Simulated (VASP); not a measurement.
# InP (Imm2) in VASP: a series of runs, part 2 of 2

VASP 6.6.1.

## 3. Single point, r2SCAN

The input, POSCAR:

```
InP
1.0
    4.0128347829      0.0000000000     -0.0000366385
    0.0000000000      5.6750053739      0.0000070608
    2.0063973832      2.8375054135      2.1537310670
P In
1 1
Direct
    0.0000008338      0.4930567852     -0.0000013517
    0.4999991662      0.7569432148      0.0000013517
```

The input, INCAR.step1:

```
PREC     = Accurate       # precision mode
ENCUT    = 550            # plane-wave cutoff, eV
ISMEAR   = 0              # smearing method
SIGMA    = 0.02           # smearing width, eV
LREAL    = F              # projectors in reciprocal space
LASPH    = T              # aspherical terms in the spheres
NELM     = 120            # most SCF steps
NBANDS   = 16             # bands
ISYM     = 0            
GGA      = PE             # functional
ALGO     = Normal         # electronic algorithm
EDIFF    = 1E-5           # SCF threshold, eV
LWAVE    = T              # write WAVECAR
LCHARG   = F              # write CHGCAR
GGA_COMPAT= F
```

The input, INCAR.step2:

```
PREC     = Accurate       # precision mode
ENCUT    = 550            # plane-wave cutoff, eV
EDIFF    = 1E-6           # SCF threshold, eV
ISMEAR   = 0              # smearing method
SIGMA    = 0.02           # smearing width, eV
LREAL    = F              # projectors in reciprocal space
LASPH    = T              # aspherical terms in the spheres
NELM     = 120            # most SCF steps
ALGO     = Normal         # electronic algorithm
ISIF     = 2              # what is computed and relaxed
LWAVE    = F              # write WAVECAR
LCHARG   = F              # write CHGCAR
METAGGA  = R2SCAN         # meta-GGA
LMIXTAU  = T            
NBANDS   = 16             # bands
ISYM     = 0            
ISTART   = 1            
GGA_COMPAT= F
```

The input, KPOINTS:

```
regular mesh
0
Gamma
  9 6 16
```

Potentials or basis: VASP PAW PBE potentials, release 64 (P, In_d).

On the command line:

```
$ cat potpaw_PBE.64/P/POTCAR potpaw_PBE.64/In_d/POTCAR > POTCAR
$ cp INCAR.step1 INCAR
$ mpirun -np 1 vasp_std > vasp.out
$ cp INCAR.step2 INCAR
$ mpirun -np 1 vasp_std > vasp.out
```

OUTCAR:

```text
PREC = Accurate
   ENCUT = 550
   EDIFF = 1E-6
   ISMEAR = 0
   LREAL = F
   LASPH = T
   NELM = 120
   ISIF = 2
   METAGGA = R2SCAN
   ISYM = 0
   ISTART = 1

 ion  position               nearest neighbor table
   1  0.000  0.493  1.000-   2 2.50   2 2.50   2 2.54   2 2.54
   2  0.500  0.757  0.000-   1 2.50   1 2.50   1 2.54   1 2.54

IMPORTANT INFORMATION: All symmetrisations will be switched off!
NOSYMM: (Re-)initialisation of all symmetry stuff for point group C_1.

----------------------------------------------------------------------------------------

                                     Primitive cell

  volume of cell :      49.0470

  direct lattice vectors                    reciprocal lattice vectors
     4.012834783  0.000000000 -0.000036638     0.249198272  0.000000289 -0.232151353
     0.000000000  5.675005374  0.000007061    -0.000002120  0.176211576 -0.232153891
     2.006397383  2.837505414  2.153731067     0.000004239 -0.000000578  0.464307336

  length of vectors
     4.012834783  5.675005374  4.088474647     0.340578962  0.291454882  0.464307336

  position of ions in fractional coordinates (direct lattice)
     0.000000834  0.493056785  0.999998648
     0.499999166  0.756943215  0.000001352

  ion indices of the primitive-cell ions
   primitive index   ion index
                 1           1
                 2           2

----------------------------------------------------------------------------------------

 KPOINTS: regular mesh

Automatic generation of k-mesh.
 Grid dimensions read from file:
 generate k-points for:    9    6   16

 Generating k-lattice:

  Cartesian coordinates                     Fractional coordinates (reciprocal lattice)
     0.027688697  0.000000032 -0.025794595     0.111111111 -0.000000000  0.000000000
    -0.000000353  0.029368596 -0.038692315     0.000000000  0.166666667  0.000000000
     0.000000265 -0.000000036  0.029019208     0.000000000  0.000000000  0.062500000

  Length of vectors
     0.037842107  0.048575814  0.029019208

  Shift w.r.t. Gamma in fractional coordinates (k-lattice)
     0.000000000  0.000000000  0.000000000

 -----------------------------------------------------------------------------
|                                                                             |
|           W    W    AA    RRRRR   N    N  II  N    N   GGGG   !!!           |
|           W    W   A  A   R    R  NN   N  II  NN   N  G    G  !!!           |
|           W    W  A    A  R    R  N N  N  II  N N  N  G       !!!           |
|           W WW W  AAAAAA  RRRRR   N  N N  II  N  N N  G  GGG   !            |
|           WW  WW  A    A  R   R   N   NN  II  N   NN  G    G                |
|           W    W  A    A  R    R  N    N  II  N    N   GGGG   !!!           |
|                                                                             |
|     Your reciprocal lattice and k-lattice belong to different lattice       |
|     classes:                                                                |
|                                                                             |
|        The reciprocal lattice is base-centered monoclinic,                  |
|        whereas your k-lattice is triclinic.                                 |
|                                                                             |
|     Results are often still useful ...                                      |
|                                                                             |
 -----------------------------------------------------------------------------

 WARNING: IBZKPT: internal override: KBLOWUP is changed to .FALSE.
      ... skipping the blow-up phase ...

 Subroutine IBZKPT returns following result:
 ===========================================

 Found    434 irreducible k-points:

 Following reciprocal coordinates:
            Coordinates               Weight
  0.000000  0.000000  0.000000      1.000000
  0.111111 -0.000000  0.000000      2.000000
  0.222222 -0.000000  0.000000      2.000000
  0.333333 -0.000000  0.000000      2.000000
  0.444444 -0.000000  0.000000      2.000000
 -0.000000  0.166667  0.000000      2.000000
[... 16 lines left out ...]
 -0.111111  0.333333  0.000000      2.000000
  0.000000  0.500000  0.000000      1.000000
 [... further k-points ...]
   k-points           NKPTS =    434   k-points in BZ     NKDIM =    434   number of bands    NBANDS=     16
   number of dos      NEDOS =    301   number of ions     NIONS =      2
   total plane-waves  NPLWV =  49152
   dimension x,y,z NGX =    32 NGY =   48 NGZ =   32
   dimension x,y,z NGXF=    64 NGYF=   96 NGZF=   64
   ions per type =               1   1
   NGX,Y,Z   is equivalent  to a cutoff of  13.26, 14.06, 13.01 a.u.
   NGXF,Y,Z  is equivalent  to a cutoff of  26.51, 28.12, 26.02 a.u.
 SYSTEM =  unknown system
   PREC   = accura    normal or accurate (medium, high low for compatibility)
   ISTART =      1    job   : 0-new  1-cont  2-samecut
   ICHARG =      0    charge: 1-file 2-atom 10-const
   ISPIN  =      1    spin polarized calculation?
   LNONCOLLINEAR =      F non collinear calculations
   LSORBIT =      F    spin-orbit coupling
   LASPH  =      T    aspherical Exc in radial PAW
   ENCUT  =  550.0 eV  40.42 Ry    6.36 a.u.   7.67 10.85  7.82*2*pi/ulx,y,z
   NELM   =    120;   NELMIN=  2; NELMDL=  0     # of ELM steps
   EDIFF  = 0.1E-05   stopping-criterion for ELM
   LREAL  =      F    real-space projection
   EDIFFG = 0.1E-04   stopping-criterion for IOM
   NSW    =      0    number of steps for IOM
   IBRION =     -1    ionic relax: 0-MD 1-quasi-New 2-CG
   NFREE  =      0    steps in history (QN), initial steepest desc. (CG)
   ISIF   =      2    stress and relaxation
   ISYM   =      0    0-nonsym 1-usesym 2-fastsym
   POTIM  = 0.5000    time-step for ionic-motion
   TEBEG  =    0.0;   TEEND  =   0.0 temperature during run
   PSTRESS=    0.0 pullay stress
   NELECT =      18.0000    total number of electrons
   NUPDOWN=      -1.0000    fix difference up-down
   EMIN   =  10.00;   EMAX   =-10.00  energy-range for DOS
   EFERMI =   0.00;   METHOD = LEGACY
   ISMEAR =     0;   SIGMA  =   0.02  broadening in eV -4-tet -1-fermi 0-gaus
   EFERMI_NEDOS =   21; number of points for ismear=-14 and -15
   IALGO  =     38    algorithm
   IMIX   =      4    mixing-type and parameters
     AMIX     =   0.40;   BMIX     =  1.00
     AMIX_MAG =   1.60;   BMIX_MAG =  1.00
  volume/ion in A,a.u.               =      24.52       165.49
  Fermi-wavevector in a.u.,A,eV,Ry     =   1.172092  2.214933 18.691676  1.373799
  Thomas-Fermi vector in A             =   2.308526
   LORBIT       =      0    0 simple, 1 ext, 2 COOP (PROOUT), +10 PAW based schemes
   METAGGA = R2SCAN    functional components
   LHFCALC =     F    Hartree Fock is set to
   AEXX    =    0.0000 exact exchange contribution
   IVDW    =     0    specifies the selected vdW correction
   LEPSILON=     F    determine dielectric tensor
   LRPA    =     F    only Hartree local field effects (RPA)
 non-spin polarized calculation
 Gauss-broadening in eV      SIGMA  =   0.02
  energy-cutoff  :      550.00
  volume of cell :       49.05
 maximum number of plane-waves:      1456
   NGX = 15   NGY = 21   NGZ = 15

 number of electron      18.0000001 magnetization

 Free energy of the ion-electron system (eV)
  ---------------------------------------------------
  ext. energy  EPLUGINS =         0.00000000
  ---------------------------------------------------
  free energy    TOTEN  =       -32.23158668 eV

  energy without entropy =      -32.23158668  energy(sigma->0) =      -32.23158668

 E-fermi :   5.6721     XC(G=0): -10.0087

 val. band max:        5.5067841989   @ k =   0.0000   0.0000   0.0000
 cond. band min:       6.5031195901   @ k =   0.0000   0.0000   0.0000
 fundamental gap:      0.9963353912
 Fermi energy:         5.6720988803

 k-point     1 :       0.0000    0.0000    0.0000
  band No.  band energies     occupation
      1      -9.4152      2.00000
      2      -9.4077      2.00000
      3      -9.4001      2.00000
      4      -9.2207      2.00000
      5      -9.2134      2.00000
      6      -6.8718      2.00000
[... 8 lines left out ...]
     15      15.0297      0.00000
     16      15.5067      0.00000
[... 420 lines left out ...]
  band No.  band energies     occupation
      1      -9.5337      2.00000
      2      -9.3718      2.00000
      3      -9.3579      2.00000
      4      -9.2199      2.00000
      5      -9.1909      2.00000
      6      -5.1029      2.00000
[... 8 lines left out ...]
     15      15.7575      0.00000
     16      17.1268      0.00000

 [... further k-points ...]

------------------------ aborting loop because EDIFF is reached ----------------------------------------

  FORCE on cell =-STRESS in cart. coord.  units (eV):
  Direction    XX          YY          ZZ          XY          YZ          ZX
  --------------------------------------------------------------------------------------
  -------------------------------------------------------------------------------------
  Total        1.9331941      1.3192729     -0.0511325     -0.0000428     -0.0000878     -0.0000092
  in kB       63.1500996     43.0956289     -1.6703038     -0.0013969     -0.0028685     -0.0003000
  external PRESSURE =      34.8584749 kB  Pullay stress =       0.0000000 kB

 VOLUME and BASIS-vectors are now :
 -----------------------------------------------------------------------------
  energy-cutoff  :      550.00
  volume of cell :       49.05
      direct lattice vectors                 reciprocal lattice vectors
     4.012834783  0.000000000 -0.000036638     0.249198272  0.000000289 -0.232151353
     0.000000000  5.675005374  0.000007061    -0.000002120  0.176211576 -0.232153891
     2.006397383  2.837505414  2.153731067     0.000004239 -0.000000578  0.464307336

 POSITION                                       TOTAL-FORCE (eV/Angst)
 -----------------------------------------------------------------------------------
      2.00640      5.63560      2.15373        -0.000003      0.006958      0.000099
      2.00642      4.29566     -0.00001         0.000003     -0.006958     -0.000099
 -----------------------------------------------------------------------------------
    total drift:                                0.000002     -0.000391     -0.000223

  FREE ENERGIE OF THE ION-ELECTRON SYSTEM (eV)
  ---------------------------------------------------
  free  energy   TOTEN  =       -32.2315866765 eV

  energy  without entropy=      -32.2315866765  energy(sigma->0) =      -32.23158668
```

It took 34 min on 1 thread of Intel Xeon 8259CL, shared host; peak memory 0.5 GiB.

What came out:

| Property | Result |
| --- | --- |
| Free energy | -32.2316 eV |
| Pressure | 3.5 GPa |
| Largest force | 0.007 eV/Å |
| Band gap on the k mesh | 1.00 eV |

Forces in eV/Å, atoms in the order of the input:
```
P    0.000  0.007  0.000
In   0.000 -0.007  0.000
```

Stress tensor (GPa, compression positive):
```
 6.32  0.00  0.00
 0.00  4.31  0.00
 0.00  0.00 -0.17
```

Levels at points of the mesh, in eV from the valence-band top:
```csv
k point,band 6,band 7,band 8,band 9,band 10,band 11,band 12,band 13
"(0.00, 0.00, 0.00)",-12.38,-0.50,-0.14,0.00,1.00,3.92,4.34,4.67
"(0.00, 0.50, 0.00)",-10.61,-6.32,-1.10,-1.06,2.08,5.08,5.21,7.40
"(0.00, 0.00, 0.50)",-9.69,-6.04,-3.21,-2.42,1.21,2.55,10.11,10.15
"(0.00, 0.50, 0.50)",-10.61,-6.32,-1.10,-1.06,2.08,5.08,5.21,7.40
```

Caveat: the cell stands under pressure; the PAW data sets were made with another functional, which shifts forces and pressure a little; spin-orbit coupling is left out, which moves the levels of the heavy elements; an odd mesh through Γ misses points on the zone boundary, where band edges can lie.
